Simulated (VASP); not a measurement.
# CaSBr (P4/nmm) in VASP: single point with PBE0

Aim: the single point of CaSBr with PBE0.

Everything below comes from runs of VASP 6.6.1. Logs are shortened: lines on timing, memory, paths and dates and some standing lists are left out, and cuts for length are marked.

**1. The cell of the first run**

It takes space group P4/nmm (No. 129, tetragonal). Conventional cell: a = 4.206 Å, b = 4.206 Å, c = 8.624 Å, α = 90.00°, β = 90.00°, γ = 90.00°. Ca (site symmetry 4mm) has 4 S at 2.42 Å within 3.2 Å. S (site symmetry -4m2) has 4 Ca at 2.42 Å and 4 S at 2.97 Å within 3.2 Å. Br (site symmetry 4mm) has 6 Ca at 3.40 to 4.57 Å and 4 S at 3.54 Å and 8 Br at 4.18 to 4.21 Å within 4.6 Å.

**2. Single point, PBE0**

POSCAR

```
CaSBr
1.0
    4.2055400000      0.0000000000      0.0000000000
    0.0000000000      4.2055400000      0.0000000000
    0.0000000000      0.0000000000      8.6236460000
Ca S Br
2 2 2
Direct
    0.0000000000      0.5000000000      0.1400000000
    0.5000000000      0.0000000000      0.8600000000
    0.0000000000      0.0000000000      0.0000000000
    0.5000000000      0.5000000000      0.0000000000
    0.0000000000      0.5000000000      0.6700000000
    0.5000000000      0.0000000000      0.3300000000
```

INCAR.step1

```
SYSTEM = CaSBr
PREC = Accurate ; ENCUT = 400
EDIFF = 1E-5 ; ISMEAR = -1
SIGMA = 0.1 ; LREAL = .False.
LASPH = .True. ; NELM = 120
ALGO = Normal ; ISIF = 2
LWAVE = .True. ; LCHARG = .False.
NBANDS = 32 ; GGA = PE
GGA_COMPAT = .False.
```

INCAR.step2

```
SYSTEM = CaSBr
PREC = Accurate ; ENCUT = 400
EDIFF = 1E-6 ; ISMEAR = -1
SIGMA = 0.1 ; LREAL = .False.
LASPH = .True. ; NELM = 120
ALGO = Normal ; ISIF = 2
LWAVE = .False. ; LCHARG = .False.
GGA = PE ; LHFCALC = .True.
AEXX = 0.25 ; PRECFOCK = Normal
NBANDS = 32 ; ISTART = 1
GGA_COMPAT = .False.
```

KPOINTS

```
regular mesh
0
Gamma
  3 3 1
  0 0 0
```

Potentials or basis: VASP PAW PBE potentials, release 64 (Ca_sv, S, Br).

The run is started by

```bash
cat potpaw_PBE.64/Ca_sv/POTCAR potpaw_PBE.64/S/POTCAR potpaw_PBE.64/Br/POTCAR > POTCAR
cp INCAR.step1 INCAR
mpirun -np 1 vasp_std > vasp.out
cp INCAR.step2 INCAR
mpirun -np 1 vasp_std > vasp.out
```

OUTCAR:

```text
SYSTEM = CaSBr
   PREC = Accurate
   ENCUT = 400
   EDIFF = 1E-6
   ISMEAR = -1
   LREAL = .False.
   LASPH = .True.
   NELM = 120
   ISIF = 2
   GGA = PE
   LHFCALC = .True.
   AEXX = 0.25
   PRECFOCK = Normal
   ISTART = 1

 ion  position               nearest neighbor table
   1  0.000  0.500  0.140-   3 2.42   4 2.42   3 2.42   4 2.42
   2  0.500  0.000  0.860-   3 2.42   4 2.42   4 2.42   3 2.42
   3  0.000  0.000  0.000-   1 2.42   2 2.42   1 2.42   2 2.42
   4  0.500  0.500  0.000-   1 2.42   2 2.42   2 2.42   1 2.42
   5  0.000  0.500  0.670-
   6  0.500  0.000  0.330-

  LATTYP: Found a simple tetragonal cell.
 ALAT       =     4.2055400000
 C/A-ratio  =     2.0505442821

  Lattice vectors:

 A1 = (   4.2055400000,   0.0000000000,   0.0000000000)
 A2 = (   0.0000000000,   4.2055400000,   0.0000000000)
 A3 = (   0.0000000000,   0.0000000000,   8.6236460000)

Analysis of symmetry for initial positions (statically):
=====================================================================
 Subroutine PRICEL returns:
 Original cell was already a primitive cell.

 Routine SETGRP: Setting up the symmetry group for a
 simple tetragonal supercell.

 Subroutine GETGRP returns: Found 16 space group operations
 (whereof  8 operations were pure point group operations)
 out of a pool of 16 trial point group operations.

The static configuration has the point symmetry D_2d.
 The point group associated with its full space group is D_4h.

Analysis of symmetry for dynamics (positions and initial velocities):
=====================================================================
 Subroutine PRICEL returns:
 Original cell was already a primitive cell.

 Routine SETGRP: Setting up the symmetry group for a
 simple tetragonal supercell.

 Subroutine GETGRP returns: Found 16 space group operations
 (whereof  8 operations were pure point group operations)
 out of a pool of 16 trial point group operations.

The dynamic configuration has the point symmetry D_2d.
 The point group associated with its full space group is D_4h.

 Subroutine INISYM returns: Found 16 space group operations
 (whereof  8 operations are pure point group operations),
 and found     1 'primitive' translations

----------------------------------------------------------------------------------------

                                     Primitive cell

  volume of cell :     152.5227

  direct lattice vectors                    reciprocal lattice vectors
     4.205540000  0.000000000  0.000000000     0.237781593  0.000000000  0.000000000
     0.000000000  4.205540000  0.000000000     0.000000000  0.237781593  0.000000000
     0.000000000  0.000000000  8.623646000     0.000000000  0.000000000  0.115960233

  length of vectors
     4.205540000  4.205540000  8.623646000     0.237781593  0.237781593  0.115960233

  position of ions in fractional coordinates (direct lattice)
     0.000000000  0.500000000  0.140000000
     0.500000000  0.000000000  0.860000000
     0.000000000  0.000000000  0.000000000
     0.500000000  0.500000000  0.000000000
     0.000000000  0.500000000  0.670000000
     0.500000000  0.000000000  0.330000000

  ion indices of the primitive-cell ions
   primitive index   ion index
                 1           1
                 2           2
                 3           3
                 4           4
                 5           5
                 6           6

----------------------------------------------------------------------------------------

 KPOINTS: regular mesh

Automatic generation of k-mesh.
 Grid dimensions read from file:
 generate k-points for:    3    3    1

 Generating k-lattice:

  Cartesian coordinates                     Fractional coordinates (reciprocal lattice)
     0.079260531  0.000000000  0.000000000     0.333333333  0.000000000  0.000000000
     0.000000000  0.079260531  0.000000000     0.000000000  0.333333333  0.000000000
     0.000000000  0.000000000  0.115960233     0.000000000  0.000000000  1.000000000

  Length of vectors
     0.079260531  0.079260531  0.115960233

  Shift w.r.t. Gamma in fractional coordinates (k-lattice)
     0.000000000  0.000000000  0.000000000

 Subroutine IBZKPT returns following result:
 ===========================================

 Found      3 irreducible k-points:

 Following reciprocal coordinates:
            Coordinates               Weight
  0.000000  0.000000  0.000000      1.000000
  0.333333  0.000000  0.000000      4.000000
  0.333333  0.333333  0.000000      4.000000
   k-points           NKPTS =      3   k-points in BZ     NKDIM =      9   number of bands    NBANDS=     32
   number of dos      NEDOS =    301   number of ions     NIONS =      6
   total plane-waves  NPLWV =  43904
   dimension x,y,z NGX =    28 NGY =   28 NGZ =   56
   dimension x,y,z NGXF=    56 NGYF=   56 NGZF=  112
   ions per type =               2   2   2
   NGX,Y,Z   is equivalent  to a cutoff of  11.07, 11.07, 10.80 a.u.
   NGXF,Y,Z  is equivalent  to a cutoff of  22.14, 22.14, 21.59 a.u.
 SYSTEM =  CaSBr
   PREC   = accura    normal or accurate (medium, high low for compatibility)
   ISTART =      1    job   : 0-new  1-cont  2-samecut
   ICHARG =      0    charge: 1-file 2-atom 10-const
   ISPIN  =      1    spin polarized calculation?
   LNONCOLLINEAR =      F non collinear calculations
   LSORBIT =      F    spin-orbit coupling
   LASPH  =      T    aspherical Exc in radial PAW
   ENCUT  =  400.0 eV  29.40 Ry    5.42 a.u.   6.86  6.86 14.06*2*pi/ulx,y,z
   NELM   =    120;   NELMIN=  2; NELMDL=  0     # of ELM steps
   EDIFF  = 0.1E-05   stopping-criterion for ELM
   LREAL  =      F    real-space projection
   EDIFFG = 0.1E-04   stopping-criterion for IOM
   NSW    =      0    number of steps for IOM
   IBRION =     -1    ionic relax: 0-MD 1-quasi-New 2-CG
   NFREE  =      0    steps in history (QN), initial steepest desc. (CG)
   ISIF   =      2    stress and relaxation
   ISYM   =      3    0-nonsym 1-usesym 2-fastsym
   POTIM  = 0.5000    time-step for ionic-motion
   TEBEG  =    0.0;   TEEND  =   0.0 temperature during run
   PSTRESS=    0.0 pullay stress
   NELECT =      46.0000    total number of electrons
   NUPDOWN=      -1.0000    fix difference up-down
   EMIN   =  10.00;   EMAX   =-10.00  energy-range for DOS
   EFERMI =   0.00;   METHOD = LEGACY
   ISMEAR =    -1;   SIGMA  =   0.10  broadening in eV -4-tet -1-fermi 0-gaus
   EFERMI_NEDOS =   21; number of points for ismear=-14 and -15
   IALGO  =     38    algorithm
   IMIX   =      1    mixing-type and parameters
     AMIX     =   0.40;   BMIX     =  1.00
     AMIX_MAG =   1.60;   BMIX_MAG =  1.00
  volume/ion in A,a.u.               =      25.42       171.55
  Fermi-wavevector in a.u.,A,eV,Ry     =   1.097866  2.074666 16.399231  1.205309
  Thomas-Fermi vector in A             =   2.234233
   LORBIT       =      0    0 simple, 1 ext, 2 COOP (PROOUT), +10 PAW based schemes
   GGA     = PE    functional components
   LHFCALC =     T    Hartree Fock is set to
   PRECFOCK=normal    Normal, Fast or Accurate (Low or Medium for compatibility)
   ENCUT4O =  -1.0   cutoff for four orbital integrals eV
   NKREDX  =     1    reduce k-point grid by
   NKREDY  =     1    reduce k-point grid by
   NKREDZ  =     1    reduce k-point grid by
   AEXX    =    0.2500 exact exchange contribution
   HFSCREEN=    0.0000 screening length (either q_TF or 0.3 A-1)
   HFSCREENC=   0.0000 screening length for correlation (either q_TF or 0.3 A-1)
   ENCUTFOCK=  -1.0 apply spherical cutoff to Coloumb kernel
   IVDW    =     0    specifies the selected vdW correction
   LEPSILON=     F    determine dielectric tensor
   LRPA    =     F    only Hartree local field effects (RPA)
 non-spin polarized calculation
  energy-cutoff  :      400.00
  volume of cell :      152.52
 maximum number of plane-waves:      2766
 NGX is ok and might be reduce to    28

 number of electron      45.9999991 magnetization

 Free energy of the ion-electron system (eV)
  ---------------------------------------------------
  ext. energy  EPLUGINS =         0.00000000
  ---------------------------------------------------
  free energy    TOTEN  =       -24.99987988 eV

  energy without entropy =      -24.92561382  energy(sigma->0) =      -24.96274685

 E-fermi :   0.6301     XC(G=0):  -6.9107

 val. band max:        0.6198910922   @ k =   0.3333   0.0000   0.0000
 cond. band min:       1.5378590560   @ k =   0.0000   0.0000   0.0000
 fundamental gap:      0.9179679639
 Fermi energy:         0.6300997122

 k-point     1 :       0.0000    0.0000    0.0000
  band No.  band energies     occupation
      1     -41.3338      2.00000
      2     -41.3027      2.00000
      3     -21.3165      2.00000
      4     -21.1187      2.00000
      5     -21.1187      2.00000
      6     -20.9856      2.00000
[... 24 lines left out ...]
     31       9.7005      0.00000
     32      10.2742      0.00000

 k-point     2 :       0.3333    0.0000    0.0000
  band No.  band energies     occupation
      1     -41.3225      2.00000
      2     -41.3070      2.00000
      3     -21.3533      2.00000
      4     -21.2787      2.00000
      5     -21.0789      2.00000
      6     -21.0123      2.00000
[... 24 lines left out ...]
     31       9.9817      0.00000
     32      10.0897      0.00000

 k-point     3 :       0.3333    0.3333    0.0000
  band No.  band energies     occupation
      1     -41.3152      2.00000
      2     -41.3074      2.00000
      3     -21.3854      2.00000
      4     -21.3384      2.00000
      5     -21.1143      2.00000
      6     -21.0539      2.00000
[... 24 lines left out ...]
     31       8.8877      0.00000
     32       9.1856      0.00000

------------------------ aborting loop because EDIFF is reached ----------------------------------------

  FORCE on cell =-STRESS in cart. coord.  units (eV):
  Direction    XX          YY          ZZ          XY          YZ          ZX
  --------------------------------------------------------------------------------------
  -------------------------------------------------------------------------------------
  Total       13.3202855     13.3202855     12.7736208      0.0000000      0.0000000      0.0000000
  in kB      139.9231777    139.9231777    134.1807288      0.0000000      0.0000000      0.0000000
  external PRESSURE =     138.0090280 kB  Pullay stress =       0.0000000 kB

 VOLUME and BASIS-vectors are now :
 -----------------------------------------------------------------------------
  energy-cutoff  :      400.00
  volume of cell :      152.52
      direct lattice vectors                 reciprocal lattice vectors
     4.205540000  0.000000000  0.000000000     0.237781593  0.000000000  0.000000000
     0.000000000  4.205540000  0.000000000     0.000000000  0.237781593  0.000000000
     0.000000000  0.000000000  8.623646000     0.000000000  0.000000000  0.115960233

 POSITION                                       TOTAL-FORCE (eV/Angst)
 -----------------------------------------------------------------------------------
      0.00000      2.10277      1.20731         0.000000     -0.000000      5.685026
      2.10277      0.00000      7.41634         0.000000     -0.000000     -5.685026
      0.00000      0.00000      0.00000         0.000000      0.000000      0.000000
      2.10277      2.10277      0.00000         0.000000     -0.000000      0.000000
      0.00000      2.10277      5.77784         0.000000     -0.000000      0.038977
      2.10277      0.00000      2.84580         0.000000      0.000000     -0.038977
 -----------------------------------------------------------------------------------
    total drift:                               -0.000000      0.000000     -0.000004

  FREE ENERGIE OF THE ION-ELECTRON SYSTEM (eV)
  ---------------------------------------------------
  free  energy   TOTEN  =       -24.9998798840 eV

  energy  without entropy=      -24.9256138193  energy(sigma->0) =      -24.96274685
```

It took 5.5 min on 1 thread of Intel Xeon 8481C, shared host; peak memory 0.23 GiB.

What came out:

- Free energy: -24.9999 eV
- Pressure: 13.8 GPa
- Largest force: 5.685 eV/Å
- Band gap on the k mesh: zero (bands 23 and 24 overlap by 1.38 eV)

Forces in eV/Å, atoms in the order of the input:
```
Ca   0.000  0.000  5.685
Ca   0.000  0.000 -5.685
S    0.000  0.000  0.000
S    0.000  0.000  0.000
Br   0.000  0.000  0.039
Br   0.000  0.000 -0.039
```

Caveat: the k points lie up to 0.73 Å⁻¹ apart, too coarse for converged energies and pressures of a metal; the PAW data sets were made with another functional, which shifts forces and pressure a little.

The gap in the log of VASP goes by the Fermi energy; the results here count the filled bands.